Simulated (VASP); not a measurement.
Here is a VASP 6.6.1 calculation.

INCAR

```
SYSTEM = InAsH2
PREC = Accurate
ENCUT = 400
EDIFF = 1E-6
ISMEAR = 0
SIGMA = 0.05
LREAL = .False.
LASPH = .True.
NELM = 120
ALGO = Normal
ISIF = 2
LWAVE = .False.
LCHARG = .False.
LDIPOL = .True.
IDIPOL = 3
DIPOL = 0.5 0.5 0.262
GGA = PE
IVDW = 12
NBANDS = 18
GGA_COMPAT = .False.
NELMDL = -8
```

Contents of KPOINTS:

```
Automatic mesh
0
Gamma
  6 6 1
  0 0 0
```

Contents of POSCAR:

```
InAsH2
1.0
    4.3353547912      0.0000000000      0.0000000000
   -2.1676773956      3.7545273836      0.0000000000
    0.0000000000      0.0000000000     18.6695326066
In As H
1 1 2
Direct
    0.3333333333      0.6666666667      0.2501151317
    0.6666666667      0.3333333333      0.2142528195
   -0.1672296813      0.0000000000      0.2913587995
    0.1672296813      0.0000000000      0.2913587995
```

Potentials or basis: VASP PAW PBE potentials, release 64 (In_d, As, H).

The run is started by

```bash
$ cat potpaw_PBE.64/In_d/POTCAR potpaw_PBE.64/As/POTCAR potpaw_PBE.64/H/POTCAR > POTCAR
$ mpirun -np 1 vasp_std > vasp.out
```

**Question.** Estimate the largest force.

**Answer.** 1.956 eV/Å.

**Question.** Predict the band gap on the k mesh.

**Answer.** 0.35 eV (least direct gap 0.53 eV).

Forces on the atoms (eV/Å):
```
In   0.000 -0.067 -0.220
As   0.000 -0.358 -0.468
H    1.914  0.212  0.344
H   -1.914  0.212  0.344
```

Caveat: spin-orbit coupling is left out, which moves the levels of the heavy elements.

Cost: the PBE+D3(BJ) single point behind this (4 atoms in its input) took 2.2 min on one MPI rank of Intel Xeon (Emerald Rapids). The host was shared with other jobs, which can slow a run.
